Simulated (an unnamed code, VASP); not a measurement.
Ga in VASP and in the unnamed code

File INCAR:

```
ALGO = Normal
EDIFF = 1E-7
EDIFFG = -0.01
ENCUT = 500
GGA = PE
GGA_COMPAT = False
IBRION = 2
ISIF = 3
ISMEAR = -1
LASPH = True
LCHARG = False
LREAL = False
LWAVE = False
NELM = 120
NELMIN = 4
NSW = 80
PREC = Accurate
SIGMA = 0.1
```

File KPOINTS:

```
k-points
0
Gamma
  12 12 10
```

The input POSCAR:

```
Ga
1.0
    1.3830000000     -4.0265000000      0.0000000000
    1.3830000000      4.0265000000      0.0000000000
   -0.1174500000      0.0000000000      3.3299300000
Ga
2
Direct
    0.8690000000      0.1310000000      0.2500000000
    0.1310000000      0.8690000000      0.7500000000
```

Input for the unnamed code:

```yaml
crystal:
  lattice:
    - [1.383, -4.0265, 0.0]
    - [1.383, 4.0265, 0.0]
    - [-0.11745, 0.0, 3.32993]
  atoms:
    - { symbol: Ga, position: [0.869, 0.131, 0.25] }
    - { symbol: Ga, position: [0.131, 0.869, 0.75] }
hamiltonian:
  xc: pbe
  pseudopotentials:
    kind: paw
    paw:
      Ga: "pseudopotentials/Ga.paw"
basis:
  ecutwfc: 420
  fft_grid_basis: typed
kpoints:
  mp_grid: { grid: [12, 12, 10], shift: [0, 0, 0] }
magnetization:
  spin_polarized: false
scf:
  occupations: { method: fermi_dirac, width: 0.1 }
relax:
  max_steps: 60
  f_tol: 0.01
  cell: {}
```

Alike in both runs: task relaxation of cell and atoms; functional PBE; k mesh 12 × 12 × 10; occupations fermi-dirac, width 0.1 eV; no spin polarisation.

```csv
,VASP,unnamed code
version,VASP 6.6.1,unnamed code
potentials or method,"VASP PAW PBE potentials, release 64 (Ga_d)","plane waves (420 eV) with PAW, scalar-relativistic"
plane-wave cutoff (eV),500,420
valence electrons in the cell,26,26
```

```tsv
	VASP	unnamed code	unnamed code less VASP
relaxed volume (Å³/atom)	19.24	19.21	-0.030
relaxed length of the cell vector where the two differ most in proportion (Å)	4.366	4.356	-0.0105
```

Run times:

|  | VASP | unnamed code |
| --- | --- | --- |
| wall time | not given | 108 s |
| run on | 1 core | 1 thread |
| processor | AMD EPYC 9R45 (Zen 5) | Intel Xeon Platinum 8259CL (Skylake/Cascade Lake) |
| launch command | `mpirun -np 1 vasp_std > vasp.out` | `dft run input.yaml --threads 1 --pin off --max-ram 3584MiB --backend cpu --events-out ev --progress --plain --runs-dir out` |

Each time is that of a single run on a host shared with other jobs, which can slow it. The unnamed code's time covers its whole relaxation, of 6 steps. The unnamed code was a development build.
